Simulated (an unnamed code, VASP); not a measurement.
InP: VASP beside the unnamed code

```
CELL_PARAMETERS angstrom
0.00000 2.95379 2.95379
2.95379 0.00000 2.95379
2.95379 2.95379 0.00000
ATOMIC_POSITIONS crystal
In 0.00000 0.00000 0.00000
P 0.25000 0.25000 0.25000
```

Alike in both runs: task single point; functional PBE-based global hybrid with a share of 0.35 of exact exchange; k mesh 4 × 4 × 4; no spin polarisation.

|  | VASP | unnamed code |
| --- | --- | --- |
| version | VASP 6.6.1 | unnamed code |
| potentials or method | VASP PAW PBE potentials, release 64 (In_d, P) | plane waves |
| plane-wave cutoff (eV) | 520 | 420 |
| occupations | gaussian, width 0.01 eV | fixed |
| valence electrons in the cell | 18 | 18 |

```tsv
	VASP	unnamed code	unnamed code less VASP
gap on the k mesh at the Fermi level (eV)	2.74	2.68	-0.062
pressure (GPa)	-1.3	-1.0	+0.28
```

VASP's potentials were made for PBE, not for PBE-based global hybrid. The unnamed code's warnings: stress exchange threshold loose, stress scf threshold loose.

The k mesh is coarse, so the values compare programs but aren't converged.

How long it took:

- unnamed code: 8.6 s of wall time on 4 threads of an Arm Neoverse N1, started by `dft run input.yaml --threads 4 --pin off --max-ram 3686MiB --backend cpu --events-out ev --progress --plain --runs-dir out`.

Each time is that of a single run on a host shared with other jobs, which can slow it. A run may also have computed things that aren't shown. The unnamed code was a development build.
